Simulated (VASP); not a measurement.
# AlP in VASP: single point with PBE+D3(BJ)

Aim: the single point of AlP with PBE+D3(BJ).

All numbers are computed with VASP 6.6.1; they aren't measurements. Logs are shortened: lines on timing, memory, paths and dates and some standing lists are left out, and cuts for length are marked.

### 1 The cell of the first run

The cell holds a slab with vacuum, 4 atoms: a = 3.926 Å, b = 3.926 Å, c = 17.518 Å, α = 90.00°, β = 90.00°, γ = 120.00°.

### 2 Single point, PBE+D3(BJ) (layers slid over each other, then relaxed in part)

INCAR

```
SYSTEM = AlP
PREC = Accurate
ENCUT = 400
EDIFF = 1E-6
ISMEAR = 0
SIGMA = 0.05
LREAL = .False.
LASPH = .True.
NELM = 120
ALGO = Normal
ISIF = 2
LWAVE = .False.
LCHARG = .False.
LDIPOL = .True.
IDIPOL = 3
DIPOL = 0.5 0.5 0.351
GGA = PE
IVDW = 12
NBANDS = 16
GGA_COMPAT = .False.
NELMDL = -8
```

KPOINTS

```
regular mesh
0
Gamma
  9 9 1
  0 0 0
```

POSCAR

```
AlP
1.0
    3.9263056458      0.0000000000      0.0000000000
   -1.9631528229      3.4002804323      0.0000000000
    0.0000000000      0.0000000000     17.5175017991
Al P
2 2
Direct
    0.3333333333      0.6666666667      0.2868043357
    0.5000000000      1.3333333333      0.4122606071
    0.6666666667      0.3333333333      0.2568859448
    0.8333333333      1.0000000000      0.4471676276
```

Potentials or basis: VASP PAW PBE potentials, release 64 (Al, P).

The run is started by

```
cat potpaw_PBE.64/Al/POTCAR potpaw_PBE.64/P/POTCAR > POTCAR
mpirun -np 1 vasp_std > vasp.out
```

OUTCAR:

```text
SYSTEM = AlP
   PREC = Accurate
   ENCUT = 400
   EDIFF = 1E-6
   ISMEAR = 0
   LREAL = .False.
   LASPH = .True.
   NELM = 120
   ISIF = 2
   GGA = PE
   IVDW = 12
   NELMDL = -8
 IVDW          = 12

 ion  position               nearest neighbor table
   1  0.333  0.667  0.287-   3 2.33   3 2.33   3 2.33   2 2.80   2 3.22
   2  0.500  0.333  0.412-   4 2.35   4 2.35   4 2.35   1 2.80   3 2.80   1 3.22
   3  0.667  0.333  0.257-   1 2.33   1 2.33   1 2.33   2 2.80
   4  0.833  0.000  0.447-   2 2.35   2 2.35   2 2.35

  LATTYP: Found a hexagonal cell.
 ALAT       =     3.9263056458
 C/A-ratio  =     4.4615736469

  Lattice vectors:

 A1 = (   3.9263056458,   0.0000000000,   0.0000000000)
 A2 = (  -1.9631528229,   3.4002804323,   0.0000000000)
 A3 = (   0.0000000000,   0.0000000000,  17.5175017991)

Analysis of symmetry for initial positions (statically):
=====================================================================
 Subroutine PRICEL returns:
 Original cell was already a primitive cell.

 Routine SETGRP: Setting up the symmetry group for a
 hexagonal supercell.

 Subroutine GETGRP returns: Found  1 space group operations
 (whereof  1 operations were pure point group operations)
 out of a pool of 24 trial point group operations.

The static configuration has the point symmetry C_1 .

Analysis of symmetry for dynamics (positions and initial velocities):
=====================================================================
 Subroutine PRICEL returns:
 Original cell was already a primitive cell.

 Routine SETGRP: Setting up the symmetry group for a
 hexagonal supercell.

 Subroutine GETGRP returns: Found  1 space group operations
 (whereof  1 operations were pure point group operations)
 out of a pool of 24 trial point group operations.

The dynamic configuration has the point symmetry C_1 .

 Subroutine INISYM returns: Found  1 space group operations
 (whereof  1 operations are pure point group operations),
 and found     1 'primitive' translations

----------------------------------------------------------------------------------------

                                     Primitive cell

  volume of cell :     233.8681

  direct lattice vectors                    reciprocal lattice vectors
     3.926305646  0.000000000  0.000000000     0.254692347  0.147046695  0.000000000
    -1.963152823  3.400280432  0.000000000     0.000000000  0.294093390  0.000000000
     0.000000000  0.000000000 17.517501799     0.000000000  0.000000000  0.057085766

  length of vectors
     3.926305646  3.926305646 17.517501799     0.294093390  0.294093390  0.057085766

  position of ions in fractional coordinates (direct lattice)
     0.333333333  0.666666667  0.286804336
     0.500000000  0.333333333  0.412260607
     0.666666667  0.333333333  0.256885945
     0.833333333  0.000000000  0.447167628

  ion indices of the primitive-cell ions
   primitive index   ion index
                 1           1
                 2           2
                 3           3
                 4           4

----------------------------------------------------------------------------------------

 KPOINTS: regular mesh

Automatic generation of k-mesh.
 Grid dimensions read from file:
 generate k-points for:    9    9    1

 Generating k-lattice:

  Cartesian coordinates                     Fractional coordinates (reciprocal lattice)
     0.028299150  0.016338522  0.000000000     0.111111111  0.000000000  0.000000000
     0.000000000  0.032677043  0.000000000     0.000000000  0.111111111  0.000000000
     0.000000000  0.000000000  0.057085766     0.000000000  0.000000000  1.000000000

  Length of vectors
     0.032677043  0.032677043  0.057085766

  Shift w.r.t. Gamma in fractional coordinates (k-lattice)
     0.000000000  0.000000000  0.000000000

 Subroutine IBZKPT returns following result:
 ===========================================

 Found     41 irreducible k-points:

 Following reciprocal coordinates:
            Coordinates               Weight
  0.000000  0.000000  0.000000      1.000000
  0.111111 -0.000000  0.000000      2.000000
  0.000000  0.111111  0.000000      2.000000
 -0.111111  0.111111  0.000000      2.000000
  0.222222 -0.000000  0.000000      2.000000
  0.000000  0.222222  0.000000      2.000000
[... 16 lines left out ...]
  0.333333  0.111111  0.000000      2.000000
 -0.111111  0.444444  0.000000      2.000000
 [... further k-points ...]
   k-points           NKPTS =     41   k-points in BZ     NKDIM =     41   number of bands    NBANDS=     16
   number of dos      NEDOS =    301   number of ions     NIONS =      4
   total plane-waves  NPLWV =  94080
   dimension x,y,z NGX =    28 NGY =   28 NGZ =  120
   dimension x,y,z NGXF=    56 NGYF=   56 NGZF=  240
   ions per type =               2   2
   NGX,Y,Z   is equivalent  to a cutoff of  11.86, 11.86, 11.39 a.u.
   NGXF,Y,Z  is equivalent  to a cutoff of  23.71, 23.71, 22.78 a.u.
 SYSTEM =  AlP
   PREC   = accura    normal or accurate (medium, high low for compatibility)
   ISTART =      0    job   : 0-new  1-cont  2-samecut
   ICHARG =      2    charge: 1-file 2-atom 10-const
   ISPIN  =      1    spin polarized calculation?
   LNONCOLLINEAR =      F non collinear calculations
   LSORBIT =      F    spin-orbit coupling
   LASPH  =      T    aspherical Exc in radial PAW
   ENCUT  =  400.0 eV  29.40 Ry    5.42 a.u.   6.40  6.40 28.57*2*pi/ulx,y,z
   NELM   =    120;   NELMIN=  2; NELMDL= -8     # of ELM steps
   EDIFF  = 0.1E-05   stopping-criterion for ELM
   LREAL  =      F    real-space projection
   EDIFFG = 0.1E-04   stopping-criterion for IOM
   NSW    =      0    number of steps for IOM
   IBRION =     -1    ionic relax: 0-MD 1-quasi-New 2-CG
   NFREE  =      0    steps in history (QN), initial steepest desc. (CG)
   ISIF   =      2    stress and relaxation
   ISYM   =      2    0-nonsym 1-usesym 2-fastsym
   POTIM  = 0.5000    time-step for ionic-motion
   TEBEG  =    0.0;   TEEND  =   0.0 temperature during run
   PSTRESS=    0.0 pullay stress
   NELECT =      16.0000    total number of electrons
   NUPDOWN=      -1.0000    fix difference up-down
   EMIN   =  10.00;   EMAX   =-10.00  energy-range for DOS
   EFERMI =   0.00;   METHOD = LEGACY
   ISMEAR =     0;   SIGMA  =   0.05  broadening in eV -4-tet -1-fermi 0-gaus
   EFERMI_NEDOS =   21; number of points for ismear=-14 and -15
   IALGO  =     38    algorithm
   IMIX   =      4    mixing-type and parameters
     AMIX     =   0.40;   BMIX     =  1.00
     AMIX_MAG =   1.60;   BMIX_MAG =  1.00
  volume/ion in A,a.u.               =      58.47       394.55
  Fermi-wavevector in a.u.,A,eV,Ry     =   0.669563  1.265290  6.099682  0.448314
  Thomas-Fermi vector in A             =   1.744815
   LORBIT       =      0    0 simple, 1 ext, 2 COOP (PROOUT), +10 PAW based schemes
   GGA     = PE    functional components
   LHFCALC =     F    Hartree Fock is set to
   AEXX    =    0.0000 exact exchange contribution
   IVDW    =    12    specifies the selected vdW correction
   LEPSILON=     F    determine dielectric tensor
   LRPA    =     F    only Hartree local field effects (RPA)
 non-spin polarized calculation
 Gauss-broadening in eV      SIGMA  =   0.05
  energy-cutoff  :      400.00
  volume of cell :      233.87
 maximum number of plane-waves:      4281
 NGX is ok and might be reduce to    28
   NGX = 13   NGY = 13   NGZ = 57

 number of electron      16.0000000 magnetization

 dipolmoment           0.000000      0.000000      0.050278 electrons x Angstroem

 Free energy of the ion-electron system (eV)
  ---------------------------------------------------
  ext. energy  EPLUGINS =         0.00000000
  ---------------------------------------------------
  free energy    TOTEN  =       -18.96495556 eV

  energy without entropy =      -18.96495556  energy(sigma->0) =      -18.96495556

 E-fermi :  -1.7137     XC(G=0):  -3.9157

 val. band max:       -1.9384306418   @ k =   0.3333   0.1111   0.0000
 cond. band min:      -1.1993603980   @ k =   0.4444  -0.0000   0.0000
 fundamental gap:      0.7390702437
 Fermi energy:        -1.7137169667

 k-point     1 :       0.0000    0.0000    0.0000
  band No.  band energies     occupation
      1     -13.4681      2.00000
      2     -12.1977      2.00000
      3      -6.0877      2.00000
      4      -3.3851      2.00000
      5      -3.2747      2.00000
      6      -2.6143      2.00000
[... 8 lines left out ...]
     15       2.9275      0.00000
     16       3.4398      0.00000

 k-point     2 :       0.1111   -0.0000    0.0000
  band No.  band energies     occupation
      1     -13.3516      2.00000
      2     -12.0947      2.00000
      3      -6.0391      2.00000
      4      -4.1178      2.00000
      5      -3.5650      2.00000
      6      -3.2780      2.00000
[... 8 lines left out ...]
     15       3.3528      0.00000
     16       3.6208      0.00000

 k-point     3 :       0.0000    0.1111    0.0000
  band No.  band energies     occupation
      1     -13.3507      2.00000
      2     -12.0968      2.00000
      3      -6.0208      2.00000
      4      -4.1859      2.00000
      5      -3.5391      2.00000
      6      -3.1696      2.00000
[... 8 lines left out ...]
     15       3.1147      0.00000
     16       3.6367      0.00000
[... 362 lines left out ...]
 k-point    23 :       0.3333    0.1111    0.0000
  band No.  band energies     occupation
      1     -12.2358      2.00000
      2     -11.1749      2.00000
      3      -7.7264      2.00000
      4      -6.4585      2.00000
      5      -4.8463      2.00000
      6      -4.3647      2.00000
[... 8 lines left out ...]
     15       4.9213      0.00000
     16       5.3563      0.00000

 k-point    24 :      -0.1111    0.4444    0.0000
  band No.  band energies     occupation
      1     -12.2007      2.00000
      2     -11.2516      2.00000
      3      -7.5060      2.00000
      4      -6.6024      2.00000
      5      -4.9197      2.00000
      6      -4.2692      2.00000
[... 8 lines left out ...]
     15       4.8387      0.00000
     16       5.6587      0.00000

 [... further k-points ...]

------------------------ aborting loop because EDIFF is reached ----------------------------------------

 vacuum level on the upper side and lower side of the slab       (xc-potential included)         0.236        -0.373

 Edisp (eV)   -0.84352

 E8    (eV) :    -0.3685

  FORCE on cell =-STRESS in cart. coord.  units (eV):
  Direction    XX          YY          ZZ          XY          YZ          ZX
  --------------------------------------------------------------------------------------
  -------------------------------------------------------------------------------------
  Total      -2.02574    -1.46334    -0.02797    -1.11999    -0.82156     0.99443
  in kB     -13.87790   -10.02500    -0.19161    -7.67279    -5.62831     6.81260
  external pressure =       -8.03 kB  Pullay stress =        0.00 kB

 VOLUME and BASIS-vectors are now :
 -----------------------------------------------------------------------------
  energy-cutoff  :      400.00
  volume of cell :      233.87
      direct lattice vectors                 reciprocal lattice vectors
     3.926305646  0.000000000  0.000000000     0.254692347  0.147046695  0.000000000
    -1.963152823  3.400280432  0.000000000     0.000000000  0.294093390  0.000000000
     0.000000000  0.000000000 17.517501799     0.000000000  0.000000000  0.057085766

 POSITION                                       TOTAL-FORCE (eV/Angst)
 -----------------------------------------------------------------------------------
     -0.00000      2.26685      5.02410         0.231348      0.221032      0.005114
      1.30877      1.13343      7.22178         0.486161     -0.094360     -0.006778
      1.96315      1.13343      4.50000        -0.582577      0.077524      0.000062
      3.27192      0.00000      7.83326        -0.134931     -0.204196      0.001603
 -----------------------------------------------------------------------------------
    total drift:                                0.000110     -0.000001      0.000073

  FREE ENERGIE OF THE ION-ELECTRON SYSTEM (eV)
  ---------------------------------------------------
  free  energy   TOTEN  =       -19.8084790846 eV

  energy  without entropy=      -19.8084790846  energy(sigma->0) =      -19.80847908

 vacuum level on the upper side and lower side of the slab         3.965         3.291
```

Run time: 4.5 min. Hardware: 1 thread of Intel Xeon 8481C, shared host; peak memory 0.34 GiB.

What came out:

| Property | Result |
| --- | --- |
| Free energy | -19.8085 eV |
| Largest force | 0.588 eV/Å |
| Band gap on the k mesh | 0.74 eV (least direct gap 0.87 eV) |
| Dispersion energy per atom | -0.211 eV |

Forces in eV/Å, atoms in the order of the input:
```
Al   0.231  0.221  0.005
Al   0.486 -0.094 -0.007
P   -0.583  0.078  0.000
P   -0.135 -0.204  0.002
```

Levels at points of the mesh, in eV from the valence-band top:
```tsv
k point	band 6	band 7	band 8	band 9	band 10	band 11
(0.00, 0.00, 0.00)	-0.68	-0.67	-0.42	1.78	2.54	3.43
```

Caveat: the cell differs from its parent crystal (layers slid over each other, then relaxed in part); semilocal functionals underestimate gaps, and a narrow one can read as zero.
